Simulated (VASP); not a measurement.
Write the native input for VASP 6.6.1 that does the following.

| Quantity | Value |
| --- | --- |
| Task | single point |
| Functional | PBE |
| Potentials or basis | VASP PAW PBE potentials, release 64 (Tm_3, I), 4f in core |
| Cutoff | 500 eV |
| k mesh | 8 × 8 × 8 |
| Occupations | gaussian, width 0.1 eV |
| Spin | no spin polarisation |
| Dipole correction | no |
| Further INCAR settings | ALGO = Normal; EDIFF = 1e-06; NBANDS = 28 |

The structure of Tm2I3 lies in POSCAR:

```
Tm2I3
1.0
    5.9145395769      0.0000000000      0.0000000000
    0.0000000000      5.9145395769      0.0000000000
    0.0000000000      0.0000000000      5.9145395769
Tm I
2 3
Direct
    0.5000000000      0.5000000000      0.5000000000
    0.0000000000      0.0000000000      0.0000000000
    0.5000000000      0.0000000000      0.0000000000
    0.0000000000      0.5000000000      0.0000000000
    0.0000000000      0.0000000000      0.5000000000
```

The cell was generated, and may not be a known phase.

These files were run (other wordings do the same):

INCAR

```
PREC = Accurate
ENCUT = 500
EDIFF = 1E-6
ISMEAR = 0
SIGMA = 0.1
LREAL = False
LASPH = True
NELM = 200
ALGO = Normal
ISIF = 2
LWAVE = False
LCHARG = False
GGA = PE
NBANDS = 28
GGA_COMPAT = False
LMAXMIX = 6
```

KPOINTS

```
regular mesh
0
Gamma
  8 8 8
```

Potentials or basis: VASP PAW PBE potentials, release 64 (Tm_3, I), 4f in core.

Run with:

```bash
$ cat potpaw_PBE.64/Tm_3/POTCAR potpaw_PBE.64/I/POTCAR > POTCAR
$ mpirun -np 1 vasp_std > vasp.out
```

Results of the run:

| Property | Result |
| --- | --- |
| Pressure | 0.1 GPa |
| Band gap on the k mesh | zero (an odd number of electrons rules out a gap without spin polarisation) |

Caveat: spin-orbit coupling is left out, which moves the levels of the heavy elements; the 4f electrons are frozen in the core, so they carry no moment and show no levels; an odd number of electrons without spin polarisation forces a metal; a magnetic or distorted state may lie lower; the run has no spin polarisation.

It took 2.9 min on 1 thread of Intel(R) Xeon(R) 6975P-C (Granite Rapids), on a shared host, peak memory 0.39 GiB.
